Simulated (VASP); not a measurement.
SrCaTe2: single point with r2SCAN

Crystal: SrCaTe2.

```
Sr Ca Te
1.0
     2.35832    1.36158    7.70723
    -2.35832    1.36158    7.70723
     0.00000   -2.72316    7.70723
Sr Ca Te
1 1 2
Cartesian
  2.3583 1.3616 7.7072
  0.0000 0.0000 11.5608
  0.0000 0.0000 5.6821
  0.0000 0.0000 17.4396
```

```yaml
Program: VASP 6.6.1
Task: single point
Functional: r2SCAN
Potentials_or_basis: VASP PAW PBE potentials, release 64 (Sr_sv, Ca_sv, Te)
Cutoff: 520 eV
k_mesh: 6 × 6 × 6
Occupations: gaussian, width 0.01 eV
Spin: no spin polarisation
```

| Quantity | Value |
| --- | --- |
| Pressure | -1.8 GPa |
| Largest force | 0.020 eV/Å |
| Band gap on the k mesh | 2.17 eV (least direct gap 3.03 eV) |

Forces in eV/Å, atoms in the order of the input:
```
Sr   0.000  0.000  0.000
Ca   0.000  0.000  0.000
Te   0.000  0.000  0.020
Te   0.000  0.000 -0.020
```

Levels at points of the mesh, in eV from the valence-band top:
```
           k point  band 13  band 14  band 15  band 16  band 17  band 18  band 19  band 20
(0.00, 0.00, 0.00)    -1.01    -0.02    -0.02     0.00     3.35     3.59     3.60     3.60
(0.50, 0.00, 0.00)    -1.49    -1.24    -1.05    -0.84     3.31     3.32     4.86     5.00
(0.50, 0.50, 0.00)    -1.00    -1.00    -0.89    -0.86     2.17     4.06     4.23     4.73
(0.50, 0.50, 0.50)    -0.63    -0.63    -0.55    -0.55     3.58     3.62     4.08     4.08
```

It took 12 min on 1 thread of Intel(R) Xeon(R) 6975P-C (Granite Rapids) (shared host), peak memory 0.69 GiB.

Caveat: the PAW data sets were made with another functional, which shifts forces and pressure a little; spin-orbit coupling is left out, which moves the levels of the heavy elements. A k mesh can miss the band edges.
